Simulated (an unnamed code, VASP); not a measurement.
One calculation of ScGa3, two programs

```xyz
4
Lattice="4.0950 0.0000 0.0000 0.0000 4.0950 0.0000 0.0000 0.0000 4.0950" Properties=species:S:1:pos:R:3 pbc="T T T"
Sc    0.0000    0.0000    0.0000
Ga    0.0000    2.0475    2.0475
Ga    2.0475    0.0000    2.0475
Ga    2.0475    2.0475    0.0000
```

Alike in both runs: task relaxation of cell and atoms; functional LDA; k mesh 10 × 10 × 10; occupations gaussian, width 0.1 eV; no spin polarisation.

|  | VASP | unnamed code |
| --- | --- | --- |
| version | VASP 6.6.1 | unnamed code |
| potentials or method | VASP PAW LDA potentials, release 64 (Sc_sv, Ga_d) | scalar-relativistic, plane waves, PAW |
| plane-wave cutoff (eV) | 600 | 420 |
| valence electrons in the cell | 50 | 50 |

```csv
,VASP,unnamed code,unnamed code less VASP
"gap on the k mesh at the Fermi level, each at its own relaxed structure (eV)",none,none,-
relaxed volume (Å³/atom),16.04,15.98,-0.057
relaxed length of the cell vector where the two differ most in proportion (Å),4.003,3.998,-0.0047
```

LDA's correlation is that of Perdew and Zunger in VASP and of Perdew and Wang (1992) in the unnamed code. A gap of «none» marks a metal or a gap that the smearing closes.

How long it took:

|  | VASP | unnamed code |
| --- | --- | --- |
| wall time | not given | 33 s |
| run on | 1 core | 1 thread |
| processor | Intel Xeon Platinum 8488C (Sapphire Rapids) | Arm Neoverse V2 |
| launch command | `mpirun -np 1 vasp_std > vasp.out` | `dft run input.yaml --threads 1 --pin off --max-ram 3072MiB --backend cpu --events-out ev --progress --plain --runs-dir out` |

Each time is that of a single run on a shared host, so it is rough. The unnamed code's time covers its whole relaxation, of 5 steps. The unnamed code was a development build. These times show the scale of the cost.
